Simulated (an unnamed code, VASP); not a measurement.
# Ni in VASP and in the unnamed code

The input INCAR:

```
PREC     = Accurate       # precision mode
ENCUT    = 600            # plane-wave cutoff, eV
EDIFF    = 1E-7           # SCF threshold, eV
ISMEAR   = -1             # smearing method
SIGMA    = 0.15           # smearing width, eV
LREAL    = F              # projectors in reciprocal space
LASPH    = T              # aspherical terms in the spheres
NELM     = 150            # most SCF steps
ALGO     = Normal         # electronic algorithm
ISIF     = 3              # what is computed and relaxed
LWAVE    = F              # write WAVECAR
LCHARG   = F              # write CHGCAR
ISPIN    = 2              # spin polarisation
MAGMOM   = 2 2            # initial moments
LORBIT   = 11             # projections on sites
LMAXMIX  = 4              # l up to which the mixer works
GGA      = B5             # functional
ALDAX    = 1.0          
AGGAX    = 1.0          
AGGAC    = 1.0          
ALDAC    = 0.0          
IVDW     = 12             # dispersion correction
VDW_S6   = 1.0          
VDW_S8   = 2.6996       
VDW_A1   = 0.4298       
VDW_A2   = 4.2359       
IBRION   = 2              # ionic algorithm
NSW      = 80             # ionic steps
EDIFFG   = -0.01          # ionic threshold
```

The input KPOINTS:

```
Automatic mesh
0
Gamma
  15 15 8
```

The input POSCAR:

```
Ni
1.0
    2.4480229000      0.0000000000      0.0000000000
   -1.2240114500      2.1200500200      0.0000000000
    0.0000000000      0.0000000000      4.0728075700
Ni
2
Direct
    0.3333333333      0.6666666667      0.2500000000
    0.6666666667      0.3333333333      0.7500000000
```

Input for the unnamed code:

```yaml
crystal:
  lattice:
    - [2.4480229, 0.0, 0.0]
    - [-1.22401145, 2.12005002, 0.0]
    - [0.0, 0.0, 4.07280757]
  atoms:
    - { symbol: Ni, position: [0.3333333333333333, 0.6666666666666666, 0.25] }
    - { symbol: Ni, position: [0.6666666666666666, 0.3333333333333333, 0.75] }
kpoints:
  mp_grid:
    grid: [15, 15, 8]
hamiltonian:
  xc: blyp
  dispersion: d3bj
magnetization:
  spin_polarized: true
  per_species:
    Ni: 2.0
scf:
  convergence:
    dr2_threshold: 1.0e-09
  occupations:
    method: fermi_dirac
    width: 0.15
relax:
  cell: {}
```

Alike in both runs: task relaxation of cell and atoms; functional BLYP; dispersion D3(BJ); k mesh 15 × 15 × 8; occupations fermi-dirac, width 0.15 eV; collinear spin.

|  | VASP | unnamed code |
| --- | --- | --- |
| version | VASP 6.6.1 | unnamed code |
| potentials or method | VASP PAW PBE potentials, release 64 (Ni), cutoff 600 eV | plane waves, PAW |
| valence electrons in the cell | 20 | 36 |

```tsv
	VASP	unnamed code	unnamed code less VASP
net moment per atom (μB)	0.55	0.57	+0.017
size of the moment on the site where the two differ most (μB)	0.55	0.59	+0.041
relaxed volume (Å³/atom)	10.60	10.60	+0.007
relaxed length of the cell vector where the two differ most in proportion (Å)	4.034	4.036	+0.0021
```

VASP's potentials were made for PBE, not for BLYP. Site moments also hang on the region over which each program counts them. VASP's potentials hold 20 valence electrons a cell and the unnamed code's 36, so a difference there can come from the potentials and not from the codes. The unnamed code's warnings: stress scf threshold loose.

Time and hardware:

|  | VASP | unnamed code |
| --- | --- | --- |
| wall time | not given | 59 s |
| run on | 1 core | 1 thread |
| processor | Intel Xeon 6975P-C (Granite Rapids) | Arm Neoverse V1 |
| launch command | `mpirun -np 1 vasp_std > vasp.out` | not recorded |

Each time is that of a single run on a shared host, so it is rough. The unnamed code's time covers its whole relaxation, of 6 steps. The unnamed code was a development build. These times show the scale of the cost.
